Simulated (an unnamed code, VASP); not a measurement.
# InGaN: VASP beside the unnamed code

```
In Ga N
1.0
     4.57453    0.00000    0.00000
    -2.28727    3.96166    0.00000
     0.00000    0.00000    3.04371
In Ga N
1 1 1
Direct
  0.33333 0.66667 0.50000
  0.00000 0.00000 0.50000
  0.66667 0.33333 0.00000
```

Change from the starting cell: species swapped into the CaCuGe type (P-6m2, No. 187).

Alike in both runs: task relaxation of cell and atoms; functional PBE; k mesh 6 × 6 × 6; occupations gaussian, width 0.1 eV; collinear spin.

|  | VASP | unnamed code |
| --- | --- | --- |
| version | VASP 6.6.1 | unnamed code |
| potentials or method | VASP PAW PBE potentials, release 64 (In_d, Ga_d, N) | scalar-relativistic, plane waves, PAW |
| plane-wave cutoff (eV) | 600 | 420 |
| valence electrons in the cell | 31 | 31 |

|  | VASP | unnamed code | unnamed code less VASP |
| --- | --- | --- | --- |
| gap on the k mesh at the Fermi level, each at its own relaxed structure (eV) | none | none | - |
| net moment per atom (μB) | 0.34 | 0.34 | -0.001 |
| size of the moment on the site where the two differ most (μB) | 0.84 | 1.17 | +0.328 |
| relaxed volume (Å³/atom) | 18.75 | 18.74 | -0.010 |
| relaxed length of the cell vector where the two differ most in proportion (Å) | 3.091 | 3.095 | +0.0040 |

Site moments also hang on the region over which each program counts them. A gap of «none» marks a metal or a gap that the smearing closes.

Cost of the runs:

- unnamed code: 70 s of wall time on 1 thread of an Intel Xeon at 2.5 GHz (Skylake/Cascade Lake), started by `dft run input.yaml --threads 1 --pin off --max-ram 2560MiB --backend cpu --events-out ev --progress --plain --runs-dir out`.

Each time is that of a single run on a host shared with other jobs, which can slow it. The unnamed code's time covers its whole relaxation, of 4 steps. The unnamed code was a development build. These times show the scale of the cost.
